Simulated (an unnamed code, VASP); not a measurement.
**One calculation of Zr3SiO, two programs**

```
Zr Si O
1.0
     4.92405    0.00000    0.00000
     0.00000    4.92405    0.00000
     0.00000    0.00000    4.92405
Zr Si O
3 1 1
Cartesian
  2.4620 0.0000 0.0000
  0.0000 2.4620 0.0000
  0.0000 0.0000 2.4620
  0.0000 0.0000 0.0000
  2.4620 2.4620 2.4620
```

Change from the starting cell: species swapped into the LaNiO3 type (Pm-3m, No. 221).

Alike in both runs: functional PBE; k mesh 8 × 8 × 8; occupations gaussian, width 0.1 eV; no spin polarisation.

The unnamed code relaxed the structure, and its values are those at the end. VASP's run is a single point on that final structure, the one shown.

|  | VASP | unnamed code |
| --- | --- | --- |
| version | VASP 6.6.1 | unnamed code |
| potentials or method | VASP PAW PBE potentials, release 64 (Zr_sv, Si, O), cutoff 520 eV | scalar-relativistic, plane waves, PAW |
| valence electrons in the cell | 46 | 46 |

```tsv
	VASP	unnamed code	unnamed code less VASP
gap on the k mesh at the Fermi level (eV)	none	none	-
pressure (GPa)	0.0	0.0	+0.01
```

A gap of «none» marks a metal or a gap that the smearing closes.

Cost of the runs:

- unnamed code: 25 s of wall time on 1 thread of an Arm Neoverse V1, started by `dft run input.yaml --threads 1 --pin off --max-ram 2560MiB --backend cpu --events-out ev --progress --plain --runs-dir out`.

Each time is that of a single run on a host shared with other jobs, which can slow it. The unnamed code's time covers its whole relaxation, of 3 steps. The unnamed code was a development build.
